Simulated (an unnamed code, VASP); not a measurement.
# SrMo in VASP and in the unnamed code

```xyz
4
Lattice="2.8197 -6.0334 0.0000 2.8197 6.0334 0.0000 0.0000 0.0000 3.5463" Properties=species:S:1:pos:R:3 pbc="T T T"
Sr    2.8197   -1.7014    0.8866
Sr    2.8197    1.7014    2.6597
Mo    2.8197   -5.2516    0.8866
Mo    2.8197    5.2516    2.6597
```

Alike in both runs: functional PBE; k mesh 4 × 4 × 4; occupations gaussian, width 0.1 eV; no spin polarisation.

The unnamed code relaxed the structure, and its values are those at the end. VASP's run is a single point on that final structure, the one shown.

```csv
,VASP,unnamed code
version,VASP 6.6.1,unnamed code
potentials or method,"VASP PAW PBE potentials, release 64 (Sr_sv, Mo_sv)","scalar-relativistic, plane waves, PAW"
plane-wave cutoff (eV),520,420
valence electrons in the cell,48,48
```

VASP gave:

| Property | Result |
| --- | --- |
| gap on the k mesh at the Fermi level (eV) | none |
| pressure (GPa) | 0.3 |
| rms of the force components (eV/Å) | 0.042 |

Which values does the unnamed code return?

gap on the k mesh at the Fermi level (eV): none; pressure (GPa): 0.0; rms of the force components (eV/Å): 0.004.

A gap of «none» marks a metal or a gap that the smearing closes. The functional is the same, so the differences come from potentials, cutoffs and numerics.

The k mesh is coarse, so the values compare programs but aren't converged.

How long it took:

- unnamed code: 59 s of wall time on 1 thread of an Arm Neoverse V2, started by `dft run input.yaml --threads 1 --pin off --max-ram 2560MiB --backend cpu --events-out ev --progress --plain --runs-dir out`.

Each time is that of a single run on a shared host, so it is rough. The unnamed code's time covers its whole relaxation, of 14 steps. The unnamed code was a development build. These times show the scale of the cost.
